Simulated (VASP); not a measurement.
# W in VASP: single point with PBEsol

Aim: the single point of W with PBEsol.

Everything below comes from runs of VASP 6.6.1. Logs are shortened: lines on timing, memory, paths and dates and some standing lists are left out, and cuts for length are marked.

## 1. The cell of the first run

The cell holds a slab with vacuum, 6 atoms: a = 3.232 Å, b = 4.505 Å, c = 23.761 Å, α = 90.00°, β = 90.00°, γ = 90.00°.

## 2. Single point, PBEsol

Input file INCAR:

```
SYSTEM = W
PREC = Accurate
ENCUT = 400
EDIFF = 1E-6
ISMEAR = 1
SIGMA = 0.1
LREAL = .False.
LASPH = .True.
NELM = 120
ALGO = Normal
ISIF = 2
LWAVE = .False.
LCHARG = .False.
LDIPOL = .True.
IDIPOL = 3
DIPOL = 0.5 0.5 0.384
GGA = PS
NBANDS = 51
GGA_COMPAT = .False.
NELMDL = -8
```

Input file KPOINTS:

```
Automatic mesh
0
Gamma
  10 8 1
  0 0 0
```

Input file POSCAR:

```
W
1.0
    3.2320794520      0.0000000000      0.0000000000
    0.0000000000      4.5053228725      0.0000000000
    0.0000000000      0.0000000000     23.7612036648
W
6
Direct
    0.0000000000      0.0000000000      0.2945978705
    0.5000000000      0.5000000000      0.2945978705
    0.5000000000      0.9995038318      0.3832839587
    1.0000000000      0.5004961682      0.3832839587
    0.0000000000      1.0053424103      0.4748350230
    0.5000000000      0.4946575897      0.4748350230
```

Potentials or basis: VASP PAW PBE potentials, release 64 (W_sv).

Launch:

```bash
> cat potpaw_PBE.64/W_sv/POTCAR > POTCAR
> mpirun -np 1 vasp_std > vasp.out
```

OUTCAR:

```text
SYSTEM = W
   PREC = Accurate
   ENCUT = 400
   EDIFF = 1E-6
   ISMEAR = 1
   LREAL = .False.
   LASPH = .True.
   NELM = 120
   ISIF = 2
   GGA = PS
   NELMDL = -8

 ion  position               nearest neighbor table
   1  0.000  0.000  0.295-   3 2.66   3 2.66   2 2.77   2 2.77   2 2.77   2 2.77   4 3.08   4 3.09

   2  0.500  0.500  0.295-   4 2.66   4 2.66   1 2.77   1 2.77   1 2.77   1 2.77   3 3.08   3 3.09

   3  0.500  1.000  0.383-   1 2.66   1 2.66   5 2.71   5 2.71   4 2.77   4 2.77   4 2.78   4 2.78
                             2 3.08   2 3.09   6 3.12   6 3.15
   4  0.000  0.500  0.383-   2 2.66   2 2.66   6 2.71   6 2.71   3 2.77   3 2.77   3 2.78   3 2.78
                             1 3.08   1 3.09   5 3.12   5 3.15
   5  0.000  0.005  0.475-   3 2.71   3 2.71   6 2.73   6 2.73   6 2.81   6 2.81   4 3.12   4 3.15

   6  0.500  0.495  0.475-   4 2.71   4 2.71   5 2.73   5 2.73   5 2.81   5 2.81   3 3.12   3 3.15

  LATTYP: Found a simple orthorhombic cell.
 ALAT       =     3.2320794520
 B/A-ratio  =     1.3939393939
 C/A-ratio  =     7.3516768439

  Lattice vectors:

 A1 = (   3.2320794520,   0.0000000000,   0.0000000000)
 A2 = (   0.0000000000,   4.5053228725,   0.0000000000)
 A3 = (   0.0000000000,   0.0000000000,  23.7612036648)

Analysis of symmetry for initial positions (statically):
=====================================================================
 Subroutine PRICEL returns:
 Original cell was already a primitive cell.

 Routine SETGRP: Setting up the symmetry group for a
 simple orthorhombic supercell.

 Subroutine GETGRP returns: Found  4 space group operations
 (whereof  2 operations were pure point group operations)
 out of a pool of  8 trial point group operations.

The static configuration has the point symmetry C_1h.
 The point group associated with its full space group is C_2v.

Analysis of symmetry for dynamics (positions and initial velocities):
=====================================================================
 Subroutine PRICEL returns:
 Original cell was already a primitive cell.

 Routine SETGRP: Setting up the symmetry group for a
 simple orthorhombic supercell.

 Subroutine GETGRP returns: Found  4 space group operations
 (whereof  2 operations were pure point group operations)
 out of a pool of  8 trial point group operations.

The dynamic configuration has the point symmetry C_1h.
 The point group associated with its full space group is C_2v.

 Subroutine INISYM returns: Found  4 space group operations
 (whereof  2 operations are pure point group operations),
 and found     1 'primitive' translations

----------------------------------------------------------------------------------------

                                     Primitive cell

  volume of cell :     346.0002

  direct lattice vectors                    reciprocal lattice vectors
     3.232079452  0.000000000  0.000000000     0.309398335  0.000000000  0.000000000
     0.000000000  4.505322872  0.000000000     0.000000000  0.221959675  0.000000000
     0.000000000  0.000000000 23.761203665     0.000000000  0.000000000  0.042085410

  length of vectors
     3.232079452  4.505322872 23.761203665     0.309398335  0.221959675  0.042085410

  position of ions in fractional coordinates (direct lattice)
     0.000000000  0.000000000  0.294597870
     0.500000000  0.500000000  0.294597870
     0.500000000  0.999503832  0.383283959
     0.000000000  0.500496168  0.383283959
     0.000000000  0.005342410  0.474835023
     0.500000000  0.494657590  0.474835023

  ion indices of the primitive-cell ions
   primitive index   ion index
                 1           1
                 2           2
                 3           3
                 4           4
                 5           5
                 6           6

----------------------------------------------------------------------------------------

 KPOINTS: Automatic mesh

Automatic generation of k-mesh.
 Grid dimensions read from file:
 generate k-points for:   10    8    1

 Generating k-lattice:

  Cartesian coordinates                     Fractional coordinates (reciprocal lattice)
     0.030939833  0.000000000  0.000000000     0.100000000  0.000000000  0.000000000
     0.000000000  0.027744959  0.000000000     0.000000000  0.125000000  0.000000000
     0.000000000  0.000000000  0.042085410     0.000000000  0.000000000  1.000000000

  Length of vectors
     0.030939833  0.027744959  0.042085410

  Shift w.r.t. Gamma in fractional coordinates (k-lattice)
     0.000000000  0.000000000  0.000000000

 Subroutine IBZKPT returns following result:
 ===========================================

 Found     30 irreducible k-points:

 Following reciprocal coordinates:
            Coordinates               Weight
  0.000000  0.000000  0.000000      1.000000
  0.100000  0.000000  0.000000      2.000000
  0.200000  0.000000  0.000000      2.000000
  0.300000  0.000000  0.000000      2.000000
  0.400000  0.000000  0.000000      2.000000
  0.500000  0.000000  0.000000      1.000000
[... 16 lines left out ...]
  0.400000  0.375000  0.000000      4.000000
  0.500000  0.375000  0.000000      2.000000
 [... further k-points ...]
   k-points           NKPTS =     30   k-points in BZ     NKDIM =     30   number of bands    NBANDS=     51
   number of dos      NEDOS =    301   number of ions     NIONS =      6
   total plane-waves  NPLWV = 115200
   dimension x,y,z NGX =    24 NGY =   30 NGZ =  160
   dimension x,y,z NGXF=    48 NGYF=   60 NGZF=  320
   ions per type =               6
   NGX,Y,Z   is equivalent  to a cutoff of  12.34, 11.07, 11.19 a.u.
   NGXF,Y,Z  is equivalent  to a cutoff of  24.69, 22.14, 22.39 a.u.
 SYSTEM =  W
   PREC   = accura    normal or accurate (medium, high low for compatibility)
   ISTART =      0    job   : 0-new  1-cont  2-samecut
   ICHARG =      2    charge: 1-file 2-atom 10-const
   ISPIN  =      1    spin polarized calculation?
   LNONCOLLINEAR =      F non collinear calculations
   LSORBIT =      F    spin-orbit coupling
   LASPH  =      T    aspherical Exc in radial PAW
   ENCUT  =  400.0 eV  29.40 Ry    5.42 a.u.   5.27  7.35 38.75*2*pi/ulx,y,z
   NELM   =    120;   NELMIN=  2; NELMDL= -8     # of ELM steps
   EDIFF  = 0.1E-05   stopping-criterion for ELM
   LREAL  =      F    real-space projection
   EDIFFG = 0.1E-04   stopping-criterion for IOM
   NSW    =      0    number of steps for IOM
   IBRION =     -1    ionic relax: 0-MD 1-quasi-New 2-CG
   NFREE  =      0    steps in history (QN), initial steepest desc. (CG)
   ISIF   =      2    stress and relaxation
   ISYM   =      2    0-nonsym 1-usesym 2-fastsym
   POTIM  = 0.5000    time-step for ionic-motion
   TEBEG  =    0.0;   TEEND  =   0.0 temperature during run
   PSTRESS=    0.0 pullay stress
   NELECT =      84.0000    total number of electrons
   NUPDOWN=      -1.0000    fix difference up-down
   EMIN   =  10.00;   EMAX   =-10.00  energy-range for DOS
   EFERMI =   0.00;   METHOD = LEGACY
   ISMEAR =     1;   SIGMA  =   0.10  broadening in eV -4-tet -1-fermi 0-gaus
   EFERMI_NEDOS =   21; number of points for ismear=-14 and -15
   IALGO  =     38    algorithm
   IMIX   =      4    mixing-type and parameters
     AMIX     =   0.40;   BMIX     =  1.00
     AMIX_MAG =   1.60;   BMIX_MAG =  1.00
  volume/ion in A,a.u.               =      57.67       389.15
  Fermi-wavevector in a.u.,A,eV,Ry     =   1.021274  1.929929 14.190897  1.043001
  Thomas-Fermi vector in A             =   2.154890
   LORBIT       =      0    0 simple, 1 ext, 2 COOP (PROOUT), +10 PAW based schemes
   GGA     = PS    functional components
   LHFCALC =     F    Hartree Fock is set to
   AEXX    =    0.0000 exact exchange contribution
   IVDW    =     0    specifies the selected vdW correction
   LEPSILON=     F    determine dielectric tensor
   LRPA    =     F    only Hartree local field effects (RPA)
 non-spin polarized calculation
 Methfessel and Paxton  Order N= 1 SIGMA  =   0.10
  energy-cutoff  :      400.00
  volume of cell :      346.00
 maximum number of plane-waves:      6324
 NGX is ok and might be reduce to    24

 dipolmoment           0.000000      0.000000     -0.267466 electrons x Angstroem

 number of electron      83.9999982 magnetization

 dipolmoment           0.000000      0.000000      0.007306 electrons x Angstroem

 Free energy of the ion-electron system (eV)
  ---------------------------------------------------
  ext. energy  EPLUGINS =         0.00000000
  ---------------------------------------------------
  free energy    TOTEN  =       -76.01250157 eV

  energy without entropy =      -76.01399578  energy(sigma->0) =      -76.01299964

 E-fermi :  -0.4113     XC(G=0):  -4.6951

 val. band max:       -0.4311631119   @ k =   0.0000   0.2500   0.0000
 cond. band min:      -0.3805971190   @ k =   0.2000   0.1250   0.0000
 fundamental gap:      0.0505659929
 Fermi energy:        -0.4112909406

 k-point     1 :       0.0000    0.0000    0.0000
  band No.  band energies     occupation
      1     -74.5080      2.00000
      2     -74.3961      2.00000
      3     -74.3452      2.00000
      4     -74.2960      2.00000
      5     -74.2461      2.00000
      6     -74.2022      2.00000
[... 43 lines left out ...]
     50       1.8998      0.00000
     51       2.1948      0.00000

 k-point     2 :       0.1000    0.0000    0.0000
  band No.  band energies     occupation
      1     -74.5033      2.00000
      2     -74.3966      2.00000
      3     -74.3425      2.00000
      4     -74.2942      2.00000
      5     -74.2484      2.00000
      6     -74.2050      2.00000
[... 43 lines left out ...]
     50       1.8410      0.00000
     51       2.1596      0.00000

 k-point     3 :       0.2000    0.0000    0.0000
  band No.  band energies     occupation
      1     -74.4899      2.00000
      2     -74.3987      2.00000
      3     -74.3348      2.00000
      4     -74.2888      2.00000
      5     -74.2552      2.00000
      6     -74.2131      2.00000
[... 43 lines left out ...]
     50       2.1105      0.00000
     51       2.1565      0.00000
[... 1027 lines left out ...]
 k-point    23 :       0.4000    0.3750    0.0000
  band No.  band energies     occupation
      1     -74.4373      2.00000
      2     -74.4238      2.00000
      3     -74.3012      2.00000
      4     -74.2887      2.00000
      5     -74.2596      2.00000
      6     -74.2485      2.00000
[... 43 lines left out ...]
     50       2.0427      0.00000
     51       2.2353      0.00000

 k-point    24 :       0.5000    0.3750    0.0000
  band No.  band energies     occupation
      1     -74.4281      2.00000
      2     -74.4281      2.00000
      3     -74.2952      2.00000
      4     -74.2952      2.00000
      5     -74.2545      2.00000
      6     -74.2545      2.00000
[... 43 lines left out ...]
     50       2.2162      0.00000
     51       2.2666      0.00000

 [... further k-points ...]

------------------------ aborting loop because EDIFF is reached ----------------------------------------

 vacuum level on the upper side and lower side of the slab       (xc-potential included)        -0.105        -0.200

  FORCE on cell =-STRESS in cart. coord.  units (eV):
  Direction    XX          YY          ZZ          XY          YZ          ZX
  --------------------------------------------------------------------------------------
  -------------------------------------------------------------------------------------
  Total      -15.4166605    -11.0943080     -1.5787356      0.0000000      0.0000000      0.0000000
  in kB      -71.3878835    -51.3729395     -7.3104416      0.0000000      0.0000000      0.0000000
  external PRESSURE =     -43.3570882 kB  Pullay stress =       0.0000000 kB

 VOLUME and BASIS-vectors are now :
 -----------------------------------------------------------------------------
  energy-cutoff  :      400.00
  volume of cell :      346.00
      direct lattice vectors                 reciprocal lattice vectors
     3.232079452  0.000000000  0.000000000     0.309398335  0.000000000  0.000000000
     0.000000000  4.505322872  0.000000000     0.000000000  0.221959675  0.000000000
     0.000000000  0.000000000 23.761203665     0.000000000  0.000000000  0.042085410

 POSITION                                       TOTAL-FORCE (eV/Angst)
 -----------------------------------------------------------------------------------
      0.00000      0.00000      7.00000         0.000000     -0.037853     -0.105044
      1.61604      2.25266      7.00000         0.000000      0.037853     -0.105044
      1.61604      4.50309      9.10729         0.000000      0.043682      0.551892
      0.00000      2.25490      9.10729         0.000000     -0.043682      0.551892
      0.00000      0.02407     11.28265         0.000000     -0.269471     -0.446847
      1.61604      2.22859     11.28265         0.000000      0.269471     -0.446847
 -----------------------------------------------------------------------------------
    total drift:                                0.000000     -0.000000     -0.000158

  FREE ENERGIE OF THE ION-ELECTRON SYSTEM (eV)
  ---------------------------------------------------
  free  energy   TOTEN  =       -76.0125015704 eV

  energy  without entropy=      -76.0139957790  energy(sigma->0) =      -76.01299964

 vacuum level on the upper side and lower side of the slab         4.415         4.319
```

It took 13 min on 1 thread of Oxide Virtual Turin-like, shared host; peak memory 0.42 GiB.

What came out:

```yaml
Free_energy: -76.0125 eV
Largest_force: 0.554 eV/Å
Band_gap_on_the_k_mesh: zero (bands 42 and 43 overlap by 1.81 eV)
```

Forces on the atoms (eV/Å):
```
W    0.000 -0.038 -0.105
W    0.000  0.038 -0.105
W    0.000  0.044  0.552
W    0.000 -0.044  0.552
W    0.000 -0.269 -0.447
W    0.000  0.269 -0.447
```

Caveat: the PAW data sets were made with another functional, which shifts forces and pressure a little; spin-orbit coupling is left out, which moves the levels of the heavy elements.

The gap in the log of VASP goes by the Fermi energy; the results here count the filled bands.